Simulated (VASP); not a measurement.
**MgO: single point with PBE**

Crystal: MgO.

```
CELL_PARAMETERS angstrom
3.00834 0.00000 0.00000
0.00000 3.00834 0.00000
0.00000 0.00000 4.25444
ATOMIC_POSITIONS crystal
Mg 0.00000 0.00000 0.00000
Mg 0.50000 0.50000 0.50000
O 0.50000 0.50000 0.00000
O 0.00000 0.00000 0.50000
```

| Quantity | Value |
| --- | --- |
| Program | VASP 6.6.1 |
| Task | single point |
| Functional | PBE |
| Potentials or basis | VASP PAW PBE potentials, release 64 (Mg, O) |
| Cutoff | 600 eV |
| k mesh | 8 × 8 × 6 |
| Occupations | gaussian, width 0.02 eV |
| Spin | no spin polarisation |
| Dipole correction | no |
| Further INCAR settings | ALGO = Normal; EDIFF = 1e-06; NBANDS = 16 |

```yaml
Pressure: -1.1 GPa
Band_gap_on_the_k_mesh: 4.44 eV
```

Levels at points of the mesh, in eV from the valence-band top:
| k point | band 6 | band 7 | band 8 | band 9 | band 10 | band 11 |
| --- | --- | --- | --- | --- | --- | --- |
| (0.00, 0.00, 0.00) | 0.00 | 0.00 | 0.00 | 4.44 | 9.08 | 9.65 |
| (0.50, 0.00, 0.00) | -1.93 | -0.62 | -0.62 | 9.20 | 9.20 | 11.60 |
| (0.50, 0.50, 0.00) | -1.31 | -1.31 | -1.31 | 9.08 | 9.08 | 9.65 |
| (0.00, 0.00, 0.50) | -0.71 | -0.71 | -0.71 | 7.77 | 7.77 | 11.09 |
| (0.50, 0.00, 0.50) | -0.62 | -0.62 | -0.62 | 7.71 | 7.71 | 12.27 |
| (0.50, 0.50, 0.50) | -2.86 | -1.72 | -1.72 | 11.44 | 11.44 | 11.44 |

Run time: 33 s on 1 thread of Intel Xeon 8481C, with other jobs on the host, peak memory 0.18 GiB.
